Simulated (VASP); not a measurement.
A run of VASP 6.6.1 is set up as follows.

The input POSCAR:

```
TaTe
1.0
    0.0000000000      2.8794663213      2.8794663213
    2.8794663213      0.0000000000      2.8794663213
    2.8794663213      2.8794663213      0.0000000000
Ta Te
1 1
Direct
    0.5000000000      0.5000000000      0.5000000000
    0.0000000000      0.0000000000      0.0000000000
```

The input INCAR.step1:

```
PREC = Accurate
ENCUT = 550
ISMEAR = 0
SIGMA = 0.05
LREAL = False
LASPH = True
NELM = 300
ISPIN = 2
MAGMOM = -1.53 0
LMAXMIX = 4
NBANDS = 20
GGA = PE
ALGO = All
EDIFF = 1E-5
LWAVE = True
LCHARG = False
GGA_COMPAT = False
ISEARCH = 1
KPAR = 4
```

The input INCAR.step2:

```
PREC = Accurate
ENCUT = 550
EDIFF = 1E-6
ISMEAR = 0
SIGMA = 0.05
LREAL = False
LASPH = True
NELM = 300
ALGO = All
ISIF = 2
LWAVE = False
LCHARG = True
ISPIN = 2
MAGMOM = -1.53 0
LORBIT = 11
LMAXMIX = 4
METAGGA = R2SCAN
LMIXTAU = True
LVHAR = True
NBANDS = 20
ISTART = 1
GGA_COMPAT = False
ISEARCH = 1
KPAR = 4
```

Contents of KPOINTS:

```
Automatic mesh
0
Gamma
  10 10 10
```

Potentials or basis: VASP PAW PBE potentials, release 64 (Ta_pv, Te).

Launch:

```bash
$ cat potpaw_PBE.64/Ta_pv/POTCAR potpaw_PBE.64/Te/POTCAR > POTCAR
$ cp INCAR.step1 INCAR
$ mpirun -np 4 vasp_std > vasp.out
$ cp INCAR.step2 INCAR
$ mpirun -np 4 vasp_std > vasp.out
```

(1) What does it give for the pressure?

(2) What does it give for the site moments?

Results:

(1) 0.3 GPa.

(2) Ta -1.50; Te +0.04 μB.

Caveat: the PAW data sets were made with another functional, which shifts forces and pressure a little.

Cost: the r2SCAN single point behind this (2 atoms in its input) needed 5 min on 4 MPI ranks of Intel Xeon Platinum 8559C (Emerald Rapids). The host was shared, so the time is rough.
